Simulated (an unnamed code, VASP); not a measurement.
**Ge: VASP beside the unnamed code**

```
CELL_PARAMETERS angstrom
0.01547 2.85078 2.83009
2.85078 0.01547 2.83009
2.86624 2.86624 0.00000
ATOMIC_POSITIONS crystal
Ge 0.00075 0.00075 0.99925
Ge 0.24925 0.24925 0.25075
```

Change from the starting cell: strained cell.

Alike in both runs: functional PBEsol; k mesh 12 × 12 × 12; occupations gaussian, width 0.1 eV; no spin polarisation.

The unnamed code relaxed the structure, and its values are those at the end. VASP's run is a single point on that final structure, the one shown.

```csv
,VASP,unnamed code
version,VASP 6.6.1,unnamed code
potentials or method,"VASP PAW PBE potentials, release 64 (Ge_d)","scalar-relativistic, plane waves, PAW"
plane-wave cutoff (eV),500,420
valence electrons in the cell,28,28
```

VASP gave:

* gap on the k mesh at the Fermi level (eV): none
* pressure (GPa): -0.9

Q: Which values does the unnamed code return?

A: gap on the k mesh at the Fermi level (eV): none; pressure (GPa): -0.4.

VASP's potentials were made for PBE, not for PBEsol. A gap of «none» marks a metal or a gap that the smearing closes. The unnamed code's warnings: stress scf threshold loose.

Run times:

|  | VASP | unnamed code |
| --- | --- | --- |
| wall time | not given | 6.8 s |
| run on | 1 core | 4 threads |
| processor | Intel Xeon 8259CL | Intel Xeon Platinum 8375C (Ice Lake) |
| launch command | `mpirun -np 1 vasp_std > vasp.out` | `dft run input.yaml --threads 4 --pin off --max-ram 8192MiB --backend cpu --events-out ev --progress --plain --runs-dir out` |

Each time is that of a single run on a shared host, so it is rough. The unnamed code's time covers its whole relaxation, of 3 steps. The unnamed code was a development build. These times show the scale of the cost.
